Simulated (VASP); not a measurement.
# TePt (P6_3/mmc) in VASP: single point with r2SCAN

Aim: the single point of TePt with r2SCAN.

Everything below comes from runs of VASP 6.6.1. Logs are shortened: lines on timing, memory, paths and dates and some standing lists are left out, and cuts for length are marked.

## 1. The cell of the first run

It takes space group P6_3/mmc (No. 194, hexagonal). The conventional cell has a = 4.167 Å, b = 4.167 Å, c = 5.300 Å, α = 90.00°, β = 90.00°, γ = 120.00°. Te (site symmetry -6m2) has 6 Pt at 2.75 Å and 6 Te at 3.58 Å within 3.6 Å. Pt (site symmetry -3m) has 2 Pt at 2.65 Å and 6 Te at 2.75 Å within 3.5 Å.

## 2. Single point, r2SCAN

Input file POSCAR:

```
TePt
1.0
    4.1673218764      0.0000000000      0.0000000000
   -2.0836609382      3.6090066107      0.0000000000
    0.0000000000      0.0000000000      5.2997875309
Te Pt
2 2
Direct
    0.3333333333      0.6666666667      0.2500000000
    0.6666666667      0.3333333333      0.7500000000
    0.0000000000      0.0000000000      0.0000000000
    0.0000000000      0.0000000000      0.5000000000
```

Input file INCAR.step1:

```
SYSTEM = TePt
PREC = Accurate
ENCUT = 520
ISMEAR = 0
SIGMA = 0.15
LREAL = .False.
LASPH = .True.
NELM = 100
NBANDS = 24
GGA = PE
ALGO = Normal
EDIFF = 1E-4
LWAVE = .True.
LCHARG = .False.
```

Input file INCAR.step2:

```
SYSTEM = TePt
PREC = Accurate
ENCUT = 520
EDIFF = 1E-6
ISMEAR = 0
SIGMA = 0.15
LREAL = .False.
LASPH = .True.
NELM = 100
ALGO = Normal
ISIF = 2
LWAVE = .False.
LCHARG = .False.
METAGGA = R2SCAN
LMIXTAU = .True.
NBANDS = 24
ISTART = 1
```

Input file KPOINTS:

```
regular mesh
0
Gamma
  18 18 10
  0 0 0
```

Potentials or basis: VASP PAW PBE potentials, release 64 (Te, Pt).

Launch:

```bash
$ cat potpaw_PBE.64/Te/POTCAR potpaw_PBE.64/Pt/POTCAR > POTCAR
$ cp INCAR.step1 INCAR
$ mpirun -np 1 vasp_std > vasp.out
$ cp INCAR.step2 INCAR
$ mpirun -np 1 vasp_std > vasp.out
```

OUTCAR:

```text
SYSTEM = TePt
   PREC = Accurate
   ENCUT = 520
   EDIFF = 1E-6
   ISMEAR = 0
   LREAL = .False.
   LASPH = .True.
   NELM = 100
   ISIF = 2
   METAGGA = R2SCAN
   ISTART = 1

 ion  position               nearest neighbor table
   1  0.333  0.667  0.250-   3 2.75   4 2.75   3 2.75   4 2.75   3 2.75   4 2.75   2 3.58   2 3.58
                             2 3.58   2 3.58   2 3.58   2 3.58
   2  0.667  0.333  0.750-   3 2.75   4 2.75   3 2.75   4 2.75   3 2.75   4 2.75   1 3.58   1 3.58
                             1 3.58   1 3.58   1 3.58   1 3.58
   3  0.000  0.000  0.000-   4 2.65   4 2.65   1 2.75   2 2.75   1 2.75   2 2.75   2 2.75   1 2.75

   4  0.000  0.000  0.500-   3 2.65   3 2.65   1 2.75   2 2.75   1 2.75   2 2.75   2 2.75   1 2.75

  LATTYP: Found a hexagonal cell.
 ALAT       =     4.1673218764
 C/A-ratio  =     1.2717490245

  Lattice vectors:

 A1 = (   4.1673218764,   0.0000000000,   0.0000000000)
 A2 = (  -2.0836609382,   3.6090066107,   0.0000000000)
 A3 = (   0.0000000000,   0.0000000000,   5.2997875309)

Analysis of symmetry for initial positions (statically):
=====================================================================
 Subroutine PRICEL returns:
 Original cell was already a primitive cell.

 Routine SETGRP: Setting up the symmetry group for a
 hexagonal supercell.

 Subroutine GETGRP returns: Found 24 space group operations
 (whereof 12 operations were pure point group operations)
 out of a pool of 24 trial point group operations.

The static configuration has the point symmetry D_3d.
 The point group associated with its full space group is D_6h.

Analysis of symmetry for dynamics (positions and initial velocities):
=====================================================================
 Subroutine PRICEL returns:
 Original cell was already a primitive cell.

 Routine SETGRP: Setting up the symmetry group for a
 hexagonal supercell.

 Subroutine GETGRP returns: Found 24 space group operations
 (whereof 12 operations were pure point group operations)
 out of a pool of 24 trial point group operations.

The dynamic configuration has the point symmetry D_3d.
 The point group associated with its full space group is D_6h.

 Subroutine INISYM returns: Found 24 space group operations
 (whereof 12 operations are pure point group operations),
 and found     1 'primitive' translations

----------------------------------------------------------------------------------------

                                     Primitive cell

  volume of cell :      79.7082

  direct lattice vectors                    reciprocal lattice vectors
     4.167321876  0.000000000  0.000000000     0.239962266  0.138542279  0.000000000
    -2.083660938  3.609006611  0.000000000     0.000000000  0.277084558  0.000000000
     0.000000000  0.000000000  5.299787531     0.000000000  0.000000000  0.188686809

  length of vectors
     4.167321876  4.167321876  5.299787531     0.277084558  0.277084558  0.188686809

  position of ions in fractional coordinates (direct lattice)
     0.333333333  0.666666667  0.250000000
     0.666666667  0.333333333  0.750000000
     0.000000000  0.000000000  0.000000000
     0.000000000  0.000000000  0.500000000

  ion indices of the primitive-cell ions
   primitive index   ion index
                 1           1
                 2           2
                 3           3
                 4           4

----------------------------------------------------------------------------------------

 KPOINTS: regular mesh

Automatic generation of k-mesh.
 Grid dimensions read from file:
 generate k-points for:   18   18   10

 Generating k-lattice:

  Cartesian coordinates                     Fractional coordinates (reciprocal lattice)
     0.013331237  0.007696793  0.000000000     0.055555556  0.000000000  0.000000000
     0.000000000  0.015393587  0.000000000     0.000000000  0.055555556  0.000000000
     0.000000000  0.000000000  0.018868681     0.000000000  0.000000000  0.100000000

  Length of vectors
     0.015393587  0.015393587  0.018868681

  Shift w.r.t. Gamma in fractional coordinates (k-lattice)
     0.000000000  0.000000000  0.000000000

 Subroutine IBZKPT returns following result:
 ===========================================

 Found    222 irreducible k-points:

 Following reciprocal coordinates:
            Coordinates               Weight
  0.000000  0.000000  0.000000      1.000000
  0.055556  0.000000  0.000000      6.000000
  0.111111  0.000000  0.000000      6.000000
  0.166667  0.000000  0.000000      6.000000
  0.222222  0.000000  0.000000      6.000000
  0.277778  0.000000  0.000000      6.000000
[... 16 lines left out ...]
  0.333333  0.111111  0.000000     12.000000
  0.388889  0.111111  0.000000     12.000000
 [... further k-points ...]
   k-points           NKPTS =    222   k-points in BZ     NKDIM =    222   number of bands    NBANDS=     24
   number of dos      NEDOS =    301   number of ions     NIONS =      4
   total plane-waves  NPLWV =  40960
   dimension x,y,z NGX =    32 NGY =   32 NGZ =   40
   dimension x,y,z NGXF=    64 NGYF=   64 NGZF=   80
   ions per type =               2   2
   NGX,Y,Z   is equivalent  to a cutoff of  12.77, 12.77, 12.55 a.u.
   NGXF,Y,Z  is equivalent  to a cutoff of  25.53, 25.53, 25.09 a.u.
 SYSTEM =  TePt
   PREC   = accura    normal or accurate (medium, high low for compatibility)
   ISTART =      1    job   : 0-new  1-cont  2-samecut
   ICHARG =      0    charge: 1-file 2-atom 10-const
   ISPIN  =      1    spin polarized calculation?
   LNONCOLLINEAR =      F non collinear calculations
   LSORBIT =      F    spin-orbit coupling
   LASPH  =      T    aspherical Exc in radial PAW
   ENCUT  =  520.0 eV  38.22 Ry    6.18 a.u.   7.75  7.75  9.85*2*pi/ulx,y,z
   NELM   =    100;   NELMIN=  2; NELMDL=  0     # of ELM steps
   EDIFF  = 0.1E-05   stopping-criterion for ELM
   LREAL  =      F    real-space projection
   EDIFFG = 0.1E-04   stopping-criterion for IOM
   NSW    =      0    number of steps for IOM
   IBRION =     -1    ionic relax: 0-MD 1-quasi-New 2-CG
   NFREE  =      0    steps in history (QN), initial steepest desc. (CG)
   ISIF   =      2    stress and relaxation
   ISYM   =      2    0-nonsym 1-usesym 2-fastsym
   POTIM  = 0.5000    time-step for ionic-motion
   TEBEG  =    0.0;   TEEND  =   0.0 temperature during run
   PSTRESS=    0.0 pullay stress
   NELECT =      32.0000    total number of electrons
   NUPDOWN=      -1.0000    fix difference up-down
   EMIN   =  10.00;   EMAX   =-10.00  energy-range for DOS
   EFERMI =   0.00;   METHOD = LEGACY
   ISMEAR =     0;   SIGMA  =   0.15  broadening in eV -4-tet -1-fermi 0-gaus
   EFERMI_NEDOS =   21; number of points for ismear=-14 and -15
   IALGO  =     38    algorithm
   IMIX   =      4    mixing-type and parameters
     AMIX     =   0.40;   BMIX     =  1.00
     AMIX_MAG =   1.60;   BMIX_MAG =  1.00
  volume/ion in A,a.u.               =      19.93       134.47
  Fermi-wavevector in a.u.,A,eV,Ry     =   1.207695  2.282212 19.844452  1.458526
  Thomas-Fermi vector in A             =   2.343325
   LORBIT       =      0    0 simple, 1 ext, 2 COOP (PROOUT), +10 PAW based schemes
   METAGGA = R2SCAN    functional components
   LHFCALC =     F    Hartree Fock is set to
   AEXX    =    0.0000 exact exchange contribution
   IVDW    =     0    specifies the selected vdW correction
   LEPSILON=     F    determine dielectric tensor
   LRPA    =     F    only Hartree local field effects (RPA)
 non-spin polarized calculation
 Gauss-broadening in eV      SIGMA  =   0.15
  energy-cutoff  :      520.00
  volume of cell :       79.71
 maximum number of plane-waves:      2197
 NGX is ok and might be reduce to    32

 number of electron      32.0000006 magnetization

 Free energy of the ion-electron system (eV)
  ---------------------------------------------------
  ext. energy  EPLUGINS =         0.00000000
  ---------------------------------------------------
  free energy    TOTEN  =      -154.23635492 eV

  energy without entropy =     -154.21641845  energy(sigma->0) =     -154.22638668

 E-fermi :  10.8031     XC(G=0): -12.3662

 val. band max:       10.8019629476   @ k =   0.0556   0.0000   0.1000
 cond. band min:      10.8168931969   @ k =   0.1667   0.1111   0.4000
 fundamental gap:      0.0149302493
 Fermi energy:        10.8031177821

 k-point     1 :       0.0000    0.0000    0.0000
  band No.  band energies     occupation
      1      -4.5620      2.00000
      2      -1.0478      2.00000
      3       2.6365      2.00000
      4       3.5824      2.00000
      5       3.5824      2.00000
      6       4.1700      2.00000
[... 16 lines left out ...]
     23      18.5962      0.00000
     24      18.5962      0.00000

 k-point     2 :       0.0556    0.0000    0.0000
  band No.  band energies     occupation
      1      -4.5269      2.00000
      2      -1.0811      2.00000
      3       2.6821      2.00000
      4       3.5958      2.00000
      5       3.6458      2.00000
      6       4.1552      2.00000
[... 16 lines left out ...]
     23      18.0897      0.00000
     24      18.3932      0.00000

 k-point     3 :       0.1111    0.0000    0.0000
  band No.  band energies     occupation
      1      -4.4223      2.00000
      2      -1.1744      2.00000
      3       2.8178      2.00000
      4       3.6336      2.00000
      5       3.8270      2.00000
      6       4.1037      2.00000
[... 16 lines left out ...]
     23      17.2193      0.00000
     24      17.9262      0.00000
[... 514 lines left out ...]
 k-point    23 :       0.3333    0.1111    0.0000
  band No.  band energies     occupation
      1      -3.0122      2.00000
      2      -2.0157      2.00000
      3       2.3712      2.00000
      4       3.8010      2.00000
      5       4.4050      2.00000
      6       4.5994      2.00000
[... 16 lines left out ...]
     23      17.5821      0.00000
     24      19.9683      0.00000

 k-point    24 :       0.3889    0.1111    0.0000
  band No.  band energies     occupation
      1      -2.7020      2.00000
      2      -2.2024      2.00000
      3       2.0581      2.00000
      4       3.7930      2.00000
      5       4.3659      2.00000
      6       4.8255      2.00000
[... 16 lines left out ...]
     23      18.3429      0.00000
     24      19.7503      0.00000

 [... further k-points ...]
[... 5 lines left out ...]
  --------------------------------------------------------------------------------------
  -------------------------------------------------------------------------------------
  Total        6.7146093      6.7146093     10.4802825      0.0000000     -0.0000000      0.0000000
  in kB      134.9671727    134.9671727    210.6591792      0.0000000     -0.0000000      0.0000000
  external PRESSURE =     160.1978416 kB  Pullay stress =       0.0000000 kB

 VOLUME and BASIS-vectors are now :
 -----------------------------------------------------------------------------
  energy-cutoff  :      520.00
  volume of cell :       79.71
      direct lattice vectors                 reciprocal lattice vectors
     4.167321876  0.000000000  0.000000000     0.239962266  0.138542279  0.000000000
    -2.083660938  3.609006611  0.000000000     0.000000000  0.277084558  0.000000000
     0.000000000  0.000000000  5.299787531     0.000000000  0.000000000  0.188686809

 POSITION                                       TOTAL-FORCE (eV/Angst)
 -----------------------------------------------------------------------------------
     -0.00000      2.40600      1.32495        -0.000000      0.000000      0.000000
      2.08366      1.20300      3.97484         0.000000     -0.000000      0.000000
      0.00000      0.00000      0.00000         0.000000      0.000000      0.000000
      0.00000      0.00000      2.64989         0.000000      0.000000      0.000000
 -----------------------------------------------------------------------------------
    total drift:                               -0.000000      0.000000      0.000000

  FREE ENERGIE OF THE ION-ELECTRON SYSTEM (eV)
  ---------------------------------------------------
  free  energy   TOTEN  =      -154.2363549163 eV

  energy  without entropy=     -154.2164184500  energy(sigma->0) =     -154.22638668
```

Run time: 21 min. Hardware: 1 thread of AMD EPYC 7R13 (Zen 3), shared host; peak memory 0.46 GiB.

What came out:

- Free energy: -154.2364 eV
- Pressure: 16.0 GPa
- Band gap on the k mesh: zero (bands 16 and 17 overlap by 1.63 eV)

Caveat: the stress differs along the axes, from 13 to 21 GPa; the PAW data sets were made with another functional, which shifts forces and pressure a little; spin-orbit coupling is left out, which moves the levels of the heavy elements.
